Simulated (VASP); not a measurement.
Crystal: Co.

```
CELL_PARAMETERS angstrom
2.28685 0.00000 0.00000
0.00000 2.28685 0.00000
0.00000 0.00000 2.28685
ATOMIC_POSITIONS crystal
Co 0.00000 0.00000 0.00000
```

This isn't the form of Co at room conditions, which is hcp.

- Program: VASP 6.6.1
- Task: relaxation of cell and atoms
- Functional: LDA
- Potentials or basis: VASP PAW LDA potentials, release 64 (Co)
- Cutoff: 600 eV
- k mesh: 14 × 14 × 14
- Occupations: fermi-dirac, width 0.05 eV
- Spin: collinear spin, ferromagnetic start
- Starting moments: [1.7] μB

At the start: pressure -8.7 GPa; volume 11.96 Å³/atom.

Question: How do energy, volume and symmetry change on relaxing?

Answer: Over 3 steps the energy falls by 16.5 meV/atom and the volume is 11.39 Å³/atom (-4.8 %); space group Pm-3m (No. 221, to 0.1 Å) before and after; moment 1.48 μB per cell.

The path:
| step | energy change (eV) | largest force (eV/Å) | pressure (GPa) | volume (Å³) |
| --- | --- | --- | --- | --- |
| 1 | 0.0000 | 0.0000 | -8.73 | 11.96 |
| 2 | -0.0002 | 0.0000 | 10.49 | 10.87 |
| 3 | -0.0165 | 0.0000 | -0.07 | 11.39 |

Final structure:
```cif
data_structure
_symmetry_space_group_name_H-M 'P 1'
_symmetry_Int_Tables_number 1
_cell_length_a 2.2500
_cell_length_b 2.2500
_cell_length_c 2.2500
_cell_angle_alpha 90.000
_cell_angle_beta 90.000
_cell_angle_gamma 90.000
_cell_volume 11.39
loop_
_atom_site_label
_atom_site_type_symbol
_atom_site_fract_x
_atom_site_fract_y
_atom_site_fract_z
_atom_site_occupancy
Co1 Co 0.00000 0.00000 0.00000 1
```

The LDA cell relaxation behind this took 1.8 min (wall time) on one MPI rank of Intel Xeon 8259CL. The command was `mpirun -np 1 vasp_std > vasp.out`. The host was shared with other jobs.
